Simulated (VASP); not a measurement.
# K2Pd (P4/mmm) in VASP: single point with LDA

Aim: the single point of K2Pd with LDA.

All numbers are computed with VASP 6.6.1; they aren't measurements. Logs are shortened: lines on timing, memory, paths and dates and some standing lists are left out, and cuts for length are marked.

## (1) The cell of the first run

It takes space group P4/mmm (No. 123, tetragonal). The conventional cell has a = 5.483 Å, b = 5.483 Å, c = 3.263 Å, α = 90.00°, β = 90.00°, γ = 90.00°. Within 4.2 Å of K (site symmetry mmm) lie 4 Pd at 3.19 Å and 6 K at 3.26 to 3.88 Å. Within 4.2 Å of Pd (site symmetry 4/mmm) lie 8 K at 3.19 Å and 2 Pd at 3.26 Å.

## (2) Single point, LDA

INCAR reads:

```
SYSTEM = K2Pd
PREC     = Accurate       ! precision mode
ENCUT    = 500            ! plane-wave cutoff, eV
EDIFF    = 1E-6           ! SCF threshold, eV
ISMEAR   = 1              ! smearing method
SIGMA    = 0.05           ! smearing width, eV
LREAL    = .FALSE.        ! projectors in reciprocal space
LASPH    = .TRUE.         ! aspherical terms in the spheres
NELM     = 120            ! most SCF steps
ALGO     = Normal         ! electronic algorithm
ISIF     = 2              ! what is computed and relaxed
LWAVE    = .FALSE.        ! write WAVECAR
LCHARG   = .TRUE.         ! write CHGCAR
GGA      = CA             ! functional
LELF     = .TRUE.         ! ELF
LVHAR    = .TRUE.       
NBANDS   = 21             ! bands
GGA_COMPAT= .FALSE.
```

KPOINTS reads:

```
regular mesh
0
G
  4 4 6
  0 0 0
```

POSCAR reads:

```
K2Pd
1.0
    5.4825949501      0.0000000000      0.0000000000
    0.0000000000      5.4825949501      0.0000000000
    0.0000000000      0.0000000000      3.2633629572
K Pd
2 1
Direct
    0.0000000000      0.5000000000      0.5000000000
    0.5000000000      0.0000000000      0.5000000000
    0.0000000000      0.0000000000      0.0000000000
```

Potentials or basis: VASP PAW LDA potentials, release 64 (K_sv, Pd).

Started as:

```
$ cat potpaw_LDA.64/K_sv/POTCAR potpaw_LDA.64/Pd/POTCAR > POTCAR
$ mpirun -np 1 vasp_std > vasp.out
```

OUTCAR:

```text
SYSTEM = K2Pd
   PREC = Accurate
   ENCUT = 500
   EDIFF = 1E-6
   ISMEAR = 1
   LREAL = .FALSE.
   LASPH = .TRUE.
   NELM = 120
   ISIF = 2
   GGA = CA

 ion  position               nearest neighbor table
   1  0.000  0.500  0.500-   3 3.19   3 3.19   3 3.19   3 3.19
   2  0.500  0.000  0.500-   3 3.19   3 3.19   3 3.19   3 3.19
   3  0.000  0.000  0.000-   1 3.19   2 3.19   1 3.19   2 3.19   1 3.19   1 3.19   2 3.19   2 3.19

  LATTYP: Found a simple tetragonal cell.
 ALAT       =     5.4825949501
 C/A-ratio  =     0.5952223330

  Lattice vectors:

 A1 = (   5.4825949501,   0.0000000000,   0.0000000000)
 A2 = (   0.0000000000,   5.4825949501,   0.0000000000)
 A3 = (   0.0000000000,   0.0000000000,   3.2633629572)

Analysis of symmetry for initial positions (statically):
=====================================================================
 Subroutine PRICEL returns:
 Original cell was already a primitive cell.

 Routine SETGRP: Setting up the symmetry group for a
 simple tetragonal supercell.

 Subroutine GETGRP returns: Found 16 space group operations
 (whereof 16 operations were pure point group operations)
 out of a pool of 16 trial point group operations.

The static configuration has the point symmetry D_4h.

Analysis of symmetry for dynamics (positions and initial velocities):
=====================================================================
 Subroutine PRICEL returns:
 Original cell was already a primitive cell.

 Routine SETGRP: Setting up the symmetry group for a
 simple tetragonal supercell.

 Subroutine GETGRP returns: Found 16 space group operations
 (whereof 16 operations were pure point group operations)
 out of a pool of 16 trial point group operations.

The dynamic configuration has the point symmetry D_4h.

 Subroutine INISYM returns: Found 16 space group operations
 (whereof 16 operations are pure point group operations),
 and found     1 'primitive' translations

----------------------------------------------------------------------------------------

                                     Primitive cell

  volume of cell :      98.0929

  direct lattice vectors                    reciprocal lattice vectors
     5.482594950  0.000000000  0.000000000     0.182395382  0.000000000  0.000000000
     0.000000000  5.482594950  0.000000000     0.000000000  0.182395382  0.000000000
     0.000000000  0.000000000  3.263362957     0.000000000  0.000000000  0.306432356

  length of vectors
     5.482594950  5.482594950  3.263362957     0.182395382  0.182395382  0.306432356

  position of ions in fractional coordinates (direct lattice)
     0.000000000  0.500000000  0.500000000
     0.500000000  0.000000000  0.500000000
     0.000000000  0.000000000  0.000000000

  ion indices of the primitive-cell ions
   primitive index   ion index
                 1           1
                 2           2
                 3           3

----------------------------------------------------------------------------------------

 KPOINTS: regular mesh

Automatic generation of k-mesh.
 Grid dimensions read from file:
 generate k-points for:    4    4    6

 Generating k-lattice:

  Cartesian coordinates                     Fractional coordinates (reciprocal lattice)
     0.045598845  0.000000000  0.000000000     0.250000000  0.000000000  0.000000000
     0.000000000  0.045598845  0.000000000     0.000000000  0.250000000  0.000000000
     0.000000000  0.000000000  0.051072059     0.000000000  0.000000000  0.166666667

  Length of vectors
     0.045598845  0.045598845  0.051072059

  Shift w.r.t. Gamma in fractional coordinates (k-lattice)
     0.000000000  0.000000000  0.000000000

 Subroutine IBZKPT returns following result:
 ===========================================

 Found     24 irreducible k-points:

 Following reciprocal coordinates:
            Coordinates               Weight
  0.000000  0.000000  0.000000      1.000000
  0.250000  0.000000  0.000000      4.000000
  0.500000  0.000000  0.000000      2.000000
  0.250000  0.250000  0.000000      4.000000
  0.500000  0.250000  0.000000      4.000000
  0.500000  0.500000  0.000000      1.000000
[... 16 lines left out ...]
  0.500000  0.250000  0.500000      4.000000
  0.500000  0.500000  0.500000      1.000000
   k-points           NKPTS =     24   k-points in BZ     NKDIM =     24   number of bands    NBANDS=     21
   number of dos      NEDOS =    301   number of ions     NIONS =      3
   total plane-waves  NPLWV =  38400
   dimension x,y,z NGX =    40 NGY =   40 NGZ =   24
   dimension x,y,z NGXF=    80 NGYF=   80 NGZF=   48
   ions per type =               2   1
   NGX,Y,Z   is equivalent  to a cutoff of  12.13, 12.13, 12.23 a.u.
   NGXF,Y,Z  is equivalent  to a cutoff of  24.26, 24.26, 24.45 a.u.
 SYSTEM =  K2Pd
   PREC   = accura    normal or accurate (medium, high low for compatibility)
   ISTART =      0    job   : 0-new  1-cont  2-samecut
   ICHARG =      2    charge: 1-file 2-atom 10-const
   ISPIN  =      1    spin polarized calculation?
   LNONCOLLINEAR =      F non collinear calculations
   LSORBIT =      F    spin-orbit coupling
   LASPH  =      T    aspherical Exc in radial PAW
   ENCUT  =  500.0 eV  36.75 Ry    6.06 a.u.  10.00 10.00  5.95*2*pi/ulx,y,z
   NELM   =    120;   NELMIN=  2; NELMDL= -5     # of ELM steps
   EDIFF  = 0.1E-05   stopping-criterion for ELM
   LREAL  =      F    real-space projection
   EDIFFG = 0.1E-04   stopping-criterion for IOM
   NSW    =      0    number of steps for IOM
   IBRION =     -1    ionic relax: 0-MD 1-quasi-New 2-CG
   NFREE  =      0    steps in history (QN), initial steepest desc. (CG)
   ISIF   =      2    stress and relaxation
   ISYM   =      2    0-nonsym 1-usesym 2-fastsym
   POTIM  = 0.5000    time-step for ionic-motion
   TEBEG  =    0.0;   TEEND  =   0.0 temperature during run
   PSTRESS=    0.0 pullay stress
   NELECT =      28.0000    total number of electrons
   NUPDOWN=      -1.0000    fix difference up-down
   EMIN   =  10.00;   EMAX   =-10.00  energy-range for DOS
   EFERMI =   0.00;   METHOD = LEGACY
   ISMEAR =     1;   SIGMA  =   0.05  broadening in eV -4-tet -1-fermi 0-gaus
   EFERMI_NEDOS =   21; number of points for ismear=-14 and -15
   IALGO  =     38    algorithm
   IMIX   =      4    mixing-type and parameters
     AMIX     =   0.40;   BMIX     =  1.00
     AMIX_MAG =   1.60;   BMIX_MAG =  1.00
  volume/ion in A,a.u.               =      32.70       220.65
  Fermi-wavevector in a.u.,A,eV,Ry     =   1.077908  2.036950 15.808408  1.161885
  Thomas-Fermi vector in A             =   2.213832
   LORBIT       =      0    0 simple, 1 ext, 2 COOP (PROOUT), +10 PAW based schemes
   GGA     = CA    functional components
   LHFCALC =     F    Hartree Fock is set to
   AEXX    =    0.0000 exact exchange contribution
   IVDW    =     0    specifies the selected vdW correction
   LEPSILON=     F    determine dielectric tensor
   LRPA    =     F    only Hartree local field effects (RPA)
 non-spin polarized calculation
 Methfessel and Paxton  Order N= 1 SIGMA  =   0.05
  energy-cutoff  :      500.00
  volume of cell :       98.09
 maximum number of plane-waves:      2544
 NGX is ok and might be reduce to    40

 number of electron      28.0000012 magnetization

 Free energy of the ion-electron system (eV)
  ---------------------------------------------------
  ext. energy  EPLUGINS =         0.00000000
  ---------------------------------------------------
  free energy    TOTEN  =        -8.30470474 eV

  energy without entropy =       -8.30365939  energy(sigma->0) =       -8.30435629

 E-fermi :   1.8421     XC(G=0):  -8.3706

 val. band max:        1.7840056816   @ k =   0.5000   0.5000   0.0000
 cond. band min:       1.8426635817   @ k =   0.5000   0.2500   0.1667
 fundamental gap:      0.0586579002
 Fermi energy:         1.8421495146

 k-point     1 :       0.0000    0.0000    0.0000
  band No.  band energies     occupation
      1     -28.9828      2.00000
      2     -28.9454      2.00000
      3     -12.8631      2.00000
      4     -12.8631      2.00000
      5     -12.5703      2.00000
      6     -12.5703      2.00000
[... 13 lines left out ...]
     20       5.8634      0.00000
     21       9.4205      0.00000

 k-point     2 :       0.2500    0.0000    0.0000
  band No.  band energies     occupation
      1     -28.9771      2.00000
      2     -28.9507      2.00000
      3     -12.8450      2.00000
      4     -12.8387      2.00000
      5     -12.6124      2.00000
      6     -12.5967      2.00000
[... 13 lines left out ...]
     20       6.0624      0.00000
     21       7.6428      0.00000

 k-point     3 :       0.5000    0.0000    0.0000
  band No.  band energies     occupation
      1     -28.9640      2.00000
      2     -28.9632      2.00000
      3     -12.8168      2.00000
      4     -12.8073      2.00000
      5     -12.6644      2.00000
      6     -12.6301      2.00000
[... 13 lines left out ...]
     20       6.3308      0.00000
     21       6.7452      0.00000

 k-point     4 :       0.2500    0.2500    0.0000
  band No.  band energies     occupation
      1     -28.9729      2.00000
      2     -28.9543      2.00000
      3     -12.9032      2.00000
      4     -12.7555      2.00000
      5     -12.7091      2.00000
      6     -12.5456      2.00000
[... 13 lines left out ...]
     20       6.0099      0.00000
     21       7.5624      0.00000

 k-point     5 :       0.5000    0.2500    0.0000
  band No.  band energies     occupation
      1     -28.9635      2.00000
      2     -28.9631      2.00000
      3     -12.9177      2.00000
      4     -12.7691      2.00000
      5     -12.7089      2.00000
      6     -12.5381      2.00000
[... 13 lines left out ...]
     20       6.6261      0.00000
     21       6.7275      0.00000
[... 382 lines left out ...]
     20       7.2247      0.00000
     21       7.8459      0.00000

 k-point    22 :       0.2500    0.2500    0.5000
  band No.  band energies     occupation
      1     -28.8592      2.00000
      2     -28.8426      2.00000
      3     -13.2533      2.00000
      4     -13.2093      2.00000
      5     -12.7548      2.00000
      6     -12.6328      2.00000
[... 13 lines left out ...]
     20       6.8146      0.00000
     21       7.1239      0.00000

 k-point    23 :       0.5000    0.2500    0.5000
  band No.  band energies     occupation
      1     -28.8510      2.00000
      2     -28.8508      2.00000
      3     -13.2308      2.00000
      4     -13.2255      2.00000
      5     -12.7680      2.00000
      6     -12.5951      2.00000
[... 13 lines left out ...]
     20       6.7798      0.00000
     21       6.9550      0.00000

 k-point    24 :       0.5000    0.5000    0.5000
  band No.  band energies     occupation
      1     -28.8509      2.00000
      2     -28.8509      2.00000
      3     -13.2249      2.00000
      4     -13.2249      2.00000
      5     -12.8042      2.00000
      6     -12.6276      2.00000
[... 13 lines left out ...]
     20       6.2174      0.00000
     21       6.2174      0.00000

------------------------ aborting loop because EDIFF is reached ----------------------------------------

  FORCE on cell =-STRESS in cart. coord.  units (eV):
  Direction    XX          YY          ZZ          XY          YZ          ZX
  --------------------------------------------------------------------------------------
  -------------------------------------------------------------------------------------
  Total        0.0503623      0.0503623      0.0668111      0.0000000      0.0000000      0.0000000
  in kB        0.8225805      0.8225805      1.0912432      0.0000000      0.0000000      0.0000000
  external PRESSURE =       0.9121348 kB  Pullay stress =       0.0000000 kB

 VOLUME and BASIS-vectors are now :
 -----------------------------------------------------------------------------
  energy-cutoff  :      500.00
  volume of cell :       98.09
      direct lattice vectors                 reciprocal lattice vectors
     5.482594950  0.000000000  0.000000000     0.182395382  0.000000000  0.000000000
     0.000000000  5.482594950  0.000000000     0.000000000  0.182395382  0.000000000
     0.000000000  0.000000000  3.263362957     0.000000000  0.000000000  0.306432356

 POSITION                                       TOTAL-FORCE (eV/Angst)
 -----------------------------------------------------------------------------------
      0.00000      2.74130      1.63168         0.000000      0.000000      0.000000
      2.74130      0.00000      1.63168         0.000000      0.000000      0.000000
      0.00000      0.00000      0.00000         0.000000      0.000000      0.000000
 -----------------------------------------------------------------------------------
    total drift:                               -0.000000     -0.000000     -0.000000

  FREE ENERGIE OF THE ION-ELECTRON SYSTEM (eV)
  ---------------------------------------------------
  free  energy   TOTEN  =        -8.3047047430 eV

  energy  without entropy=       -8.3036593875  energy(sigma->0) =       -8.30435629
```

Run time: 27 s. Hardware: 1 thread of Intel Xeon 8481C, shared host; peak memory 0.18 GiB.

Results:

```
Free energy            : -8.3047 eV
Pressure               : 0.1 GPa
Band gap on the k mesh : zero (bands 14 and 15 overlap by 2.28 eV)
```

The gap in the log of VASP goes by the Fermi energy; the results here count the filled bands.